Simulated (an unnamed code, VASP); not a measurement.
**One calculation of HfTe5Mo, two programs**

```
Hf Te Mo
1.0
     0.00000    5.06682    5.06682
     5.06682    0.00000    5.06682
     5.06682    5.06682    0.00000
Hf Te Mo
1 5 1
Direct
  0.25000 0.25000 0.25000
  0.40028 0.40028 0.40028
  0.40028 0.40028 0.79917
  0.40028 0.79917 0.40028
  0.79917 0.40028 0.40028
  0.00000 0.00000 0.00000
  0.75000 0.75000 0.75000
```

Alike in both runs: task relaxation of cell and atoms; functional PBE; k mesh 3 × 3 × 3; occupations gaussian, width 0.2 eV; no spin polarisation.

|  | VASP | unnamed code |
| --- | --- | --- |
| version | VASP 6.6.1 | unnamed code |
| potentials or method | VASP PAW PBE potentials, release 64 (Hf_pv, Te, Mo_sv) | scalar-relativistic, plane waves, PAW |
| plane-wave cutoff (eV) | 500 | 420 |
| valence electrons in the cell | 54 | 120 |

```tsv
	VASP	unnamed code	unnamed code less VASP
gap on the k mesh at the Fermi level, each at its own relaxed structure (eV)	none	none	-
relaxed volume (Å³/atom)	42.08	41.87	-0.210
relaxed length of the cell vector where the two differ most in proportion (Å)	7.468	7.456	-0.0124
```

A gap of «none» marks a metal or a gap that the smearing closes. VASP's potentials hold 54 valence electrons a cell and the unnamed code's 120, so a difference there can come from the potentials and not from the codes.

Spin-orbit coupling is off throughout.

How long it took:

|  | VASP | unnamed code |
| --- | --- | --- |
| wall time | not given | 49 s |
| run on | 1 core | 1 thread |
| processor | AMD EPYC 7R43 (Zen 3) | Intel Xeon Platinum 8259CL (Skylake/Cascade Lake) |
| launch command | `mpirun -np 1 vasp_std > vasp.out` | `dft run input.yaml --threads 1 --pin off --max-ram 2560MiB --backend cpu --events-out ev --progress --plain --runs-dir out` |

Each run was timed once on a host shared with other jobs, which can slow it. The unnamed code's time covers its whole relaxation, of 6 steps. The unnamed code was a development build.
